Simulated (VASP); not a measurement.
LiGeH3:

```xyz
10
Lattice="5.6803 0.0000 0.0000 0.0000 5.6803 0.0000 0.0000 0.0000 4.0166" Properties=species:S:1:pos:R:3 pbc="T T T"
Li    0.0000    2.8401    2.0083
Li    2.8401    0.0000    2.0083
Ge    2.8401    2.8401    0.0000
Ge    0.0000    0.0000    0.0000
H     4.3639    1.5238    0.0000
H     4.1565    4.3639    0.0000
H     2.8401    2.8401    2.0083
H     1.3164    4.1565    0.0000
H     1.5238    1.3164    0.0000
H     0.0000    0.0000    2.0083
```

* Program: VASP 6.6.1
* Task: relaxation of cell and atoms
* Functional: PBE
* Potentials or basis: VASP PAW PBE potentials, release 64 (Li_sv, Ge_d, H)
* Cutoff: 600 eV
* k mesh: 4 × 4 × 4
* Occupations: gaussian, width 0.1 eV
* Spin: no spin polarisation

At the start: pressure -4.1 GPa; volume 12.96 Å³/atom.

Problem. How do energy, volume and symmetry change on relaxing?

Solution. Over 25 steps the energy falls by 60.5 meV/atom and the volume is 10.54 Å³/atom (-18.7 %); space group P4/mbm (No. 127, to 0.1 Å) before and after.

The path:
```tsv
step	energy change (eV)	largest force (eV/Å)	pressure (GPa)	volume (Å³)
1	0.0000	0.0548	-4.13	129.60
2	-0.1561	0.0678	-2.93	123.42
3	-0.2859	0.0982	-0.60	114.86
4	-0.2964	0.1177	0.73	111.16
5	-0.2970	0.1141	0.39	111.81
6	-0.3195	0.1188	0.44	111.82
7	-0.3921	0.1020	-0.13	111.75
8	-0.4658	0.1062	0.21	111.17
9	-0.4692	0.0917	-0.10	111.39
10	-0.4709	0.0960	0.01	111.31
11	-0.4784	0.0975	-0.09	111.36
12	-0.5007	0.0989	-0.45	111.49
13	-0.5420	0.0796	-1.06	111.75
14	-0.5535	0.0970	-2.29	112.26
15	-0.5655	0.0417	-1.68	111.97
16	-0.5674	0.0306	-2.09	112.14
17	-0.5695	0.0066	-1.80	112.06
18	-0.5721	0.0017	-1.76	111.86
19	-0.5790	0.0138	-1.57	111.24
20	-0.5873	0.0496	-1.49	110.01
21	-0.5763	0.1519	-1.09	107.58
22	-0.5884	0.0662	-1.36	109.51
23	-0.5929	0.0567	-1.14	109.10
24	-0.6027	0.0289	-0.47	107.85
25	-0.6046	0.0289	0.45	105.38
```

Final structure:
```
CELL_PARAMETERS angstrom
5.05633 0.00000 0.00000
0.00000 5.05633 0.00000
0.00000 0.00000 4.12167
ATOMIC_POSITIONS crystal
Li 0.00000 0.50000 0.50000
Li 0.50000 0.00000 0.50000
Ge 0.50000 0.50000 0.00000
Ge 0.00000 0.00000 0.00000
H 0.82905 0.32905 0.00000
H 0.67095 0.82905 0.00000
H 0.50000 0.50000 0.50000
H 0.17095 0.67095 0.00000
H 0.32905 0.17095 0.00000
H 0.00000 0.00000 0.50000
```

Caveat: the k points lie up to 0.38 Å⁻¹ apart in the final cell, too coarse for converged energies and pressures of a metal; the cutoff is under 1.25 times the usual one of these potentials, so pressure, stress and relaxed cells hold a basis-set (Pulay) error; the volume moved by over 15 % at a fixed basis, so the end points are rough.

Timing: the PBE cell relaxation behind this (10 atoms in its input) took 9.3 min of wall time on one MPI rank of AMD EPYC 9R45 (Zen 5). The command was `mpirun -np 1 vasp_std > vasp.out`. The host was shared with other jobs, which can slow a run.
